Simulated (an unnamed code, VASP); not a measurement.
# Li2Be2C: VASP beside the unnamed code

```
CELL_PARAMETERS angstrom
4.99919 0.00000 0.00000
0.00000 4.99919 0.00000
0.00000 0.00000 4.45737
ATOMIC_POSITIONS crystal
Li 0.50000 0.18535 0.00000
Li 0.18535 0.50000 0.50000
Li 0.50000 0.81465 0.00000
Li 0.81465 0.50000 0.50000
Be 0.19671 0.50000 0.00000
Be 0.50000 0.80329 0.50000
Be 0.80329 0.50000 0.00000
Be 0.50000 0.19671 0.50000
C 0.00000 0.00000 0.75000
C 0.00000 0.00000 0.25000
```

Change from the starting cell: species swapped into the LaB2C2 type (P4_2/mmc, No. 131).

Alike in both runs: functional PBE; k mesh 6 × 6 × 4; occupations gaussian, width 0.1 eV; no spin polarisation.

The unnamed code relaxed the structure, and its values are those at the end. VASP's run is a single point on that final structure, the one shown.

|  | VASP | unnamed code |
| --- | --- | --- |
| version | VASP 6.6.1 | unnamed code |
| potentials or method | VASP PAW PBE potentials, release 64 (Li_sv, Be, C) | scalar-relativistic, plane waves, PAW |
| plane-wave cutoff (eV) | 520 | 420 |
| valence electrons in the cell | 28 | 28 |

|  | VASP | unnamed code | unnamed code less VASP |
| --- | --- | --- | --- |
| gap on the k mesh at the Fermi level (eV) | none | none | - |
| rms of the force components (eV/Å) | 0.007 | 0.003 | -0.0046 |

A gap of «none» marks a metal or a gap that the smearing closes. With one functional, cell and mesh, what is left measures potentials, basis and numerics.

Noted on VASP's run: the cutoff is under 1.25 times that of the potentials, so the pressure is a little rough.

Run times:

- unnamed code: 85 s of wall time on 1 thread of an Arm Neoverse V1, started by `dft run input.yaml --threads 1 --pin off --max-ram 2048MiB --backend cpu --events-out ev --progress --plain --runs-dir out`.

Each run was timed once on a shared host, so it is rough. The unnamed code's time covers its whole relaxation, of 18 steps. The unnamed code was a development build. These times show the scale of the cost.
